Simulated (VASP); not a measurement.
Here is a VASP 6.6.1 calculation.

Contents of INCAR:

```
SYSTEM = Si6As
PREC = Accurate ; ENCUT = 500
EDIFF = 1E-7 ; ISMEAR = 0
SIGMA = 0.2 ; LREAL = .False.
LASPH = .True. ; NELM = 120
ALGO = Normal ; ISIF = 3
LWAVE = .False. ; LCHARG = .False.
GGA = PE ; IBRION = 2
NSW = 36 ; EDIFFG = -0.08
GGA_COMPAT = .False. ; NELMIN = 4
```

Contents of KPOINTS:

```
regular mesh
0
Gamma
  4 4 4
  0 0 0
```

File POSCAR:

```
Si6As
1.0
    0.0000000000      4.0542383300      4.0542383300
    4.0542383300      0.0000000000      4.0542383300
    4.0542383300      4.0542383300      0.0000000000
Si As
6 1
Direct
    0.2984972200      0.7015027800      0.7015027800
    0.7015027800      0.2984972200      0.2984972200
    0.7015027800      0.2984972200      0.7015027800
    0.2984972200      0.7015027800      0.2984972200
    0.7015027800      0.7015027800      0.2984972200
    0.2984972200      0.2984972200      0.7015027800
    0.5000000000      0.5000000000      0.5000000000
```

Potentials or basis: VASP PAW PBE potentials, release 64 (Si, As).

Run with:

```console
$ cat potpaw_PBE.64/Si/POTCAR potpaw_PBE.64/As/POTCAR > POTCAR
$ mpirun -np 1 vasp_std > vasp.out
```

(1) What does it give for the space group after relaxing (to 0.1 Å)?

(2) Estimate the band gap on the k mesh.

(3) Predict the relaxed cell.

## Answers

(1) Fm-3m (No. 225).

(2) zero (an odd number of electrons rules out a gap without spin polarisation).

(3) a = 6.299 Å, b = 6.299 Å, c = 6.299 Å, α = 60.00°, β = 60.00°, γ = 60.00°.

Caveat: an odd number of electrons without spin polarisation forces a metal; a magnetic or distorted state may lie lower.

Time and hardware: the PBE cell relaxation behind this (7 atoms in its input) took 8 min (wall time) on one MPI rank of Intel Xeon 8481C. The host was shared with other jobs.
